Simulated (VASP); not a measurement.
Write the native input for VASP 6.6.1 that does the following.

```yaml
Task: relaxation of cell and atoms
Functional: PBE
Potentials_or_basis: VASP PAW PBE potentials, release 64 (Cr_pv)
Cutoff: 500 eV
k_mesh: 10 × 10 × 10
Occupations: gaussian, width 0.1 eV
Spin: no spin polarisation
Dipole_correction: no
Further_INCAR_settings: ALGO = Normal; EDIFF = 1e-07; IBRION = 2; EDIFFG = -0.05; NSW = 100; ISIF = 3
```

The structure of Cr lies in POSCAR:

```
Cr
1.0
   -1.4419500000      1.4419500000      1.4419500000
    1.4419500000     -1.4419500000      1.4419500000
    1.4419500000      1.4419500000     -1.4419500000
Cr
1
Direct
    0.0000000000      0.0000000000      0.0000000000
```

These files were run (other wordings do the same):

INCAR

```
  PREC = Accurate
  ENCUT = 500
  EDIFF = 1E-7
  ISMEAR = 0
  SIGMA = 0.1
  LREAL = False
  LASPH = True
  NELM = 120
  ALGO = Normal
  ISIF = 3
  LWAVE = False
  LCHARG = False
  GGA = PE
  IBRION = 2
  NSW = 100
  EDIFFG = -0.05
  GGA_COMPAT = False
  NELMIN = 4
```

KPOINTS

```
Automatic mesh
0
Gamma
  10 10 10
```

Potentials or basis: VASP PAW PBE potentials, release 64 (Cr_pv).

Command:

```console
$ cat potpaw_PBE.64/Cr_pv/POTCAR > POTCAR
$ mpirun -np 1 vasp_std > vasp.out
```

Results of the run:

| Quantity | Value |
| --- | --- |
| Relaxed volume | 11.55 Å³/atom |
| Relaxed cell | a = 2.467 Å, b = 2.467 Å, c = 2.467 Å, α = 109.47°, β = 109.47°, γ = 109.47° |
| Space group after relaxing (to 0.05 Å) | Im-3m (No. 229) |
| Energy gained by relaxing | 13.1 meV/atom |
| Ionic steps | 3 |
| Pressure after relaxing | -0.2 GPa |
| Band gap on the k mesh | zero (band 6 reaches 13.39 eV, above the bottom of band 7 at 10.04 eV) |

Caveat: the run has no spin polarisation.

Wall time 9.6 s on 1 thread of Intel Xeon 6975P-C, with other jobs on the host, peak memory 0.12 GiB.
